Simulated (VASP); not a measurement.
Input of a VASP 6.6.1 run:

The input INCAR:

```
SYSTEM = TePdS
PREC = Accurate
ENCUT = 520
EDIFF = 1E-7
ISMEAR = 0
SIGMA = 0.01
LREAL = .False.
LASPH = .True.
NELM = 60
ALGO = Normal
ISIF = 2
LWAVE = .False.
LCHARG = .False.
LDIPOL = .True.
IDIPOL = 3
DIPOL = 0.5 0.5 0.294
GGA = PE
NBANDS = 18
```

KPOINTS

```
Automatic mesh
0
Gamma
  6 6 1
  0 0 0
```

File POSCAR:

```
TePdS
1.0
    3.9885669859      0.0000000000      0.0000000000
   -1.9942834929      3.4542003345      0.0000000000
    0.0000000000      0.0000000000     30.6553102384
Pd S Te
1 1 1
Direct
    0.3333333333      0.6666666667      0.2943292189
    0.6666666667      0.3333333333      0.3331506889
    0.6666666667      0.3333333333      0.2532810368
```

Potentials or basis: VASP PAW PBE potentials, release 64 (Pd, S, Te).

The run is started by

```sh
$ cat potpaw_PBE.64/Pd/POTCAR potpaw_PBE.64/S/POTCAR potpaw_PBE.64/Te/POTCAR > POTCAR
$ mpirun -np 1 vasp_std > vasp.out
```

(1) What does it give for the band gap on the k mesh?

(2) What does it give for the largest force?

## Answers

(1) 0.20 eV (least direct gap 0.79 eV).

(2) 0.313 eV/Å.

Caveat: spin-orbit coupling is left out, which moves the levels of the heavy elements.

The PBE single point behind this (3 atoms in its input) needed 8.8 min on one MPI rank of Intel Xeon 8259CL. The host was shared, so the time is rough.
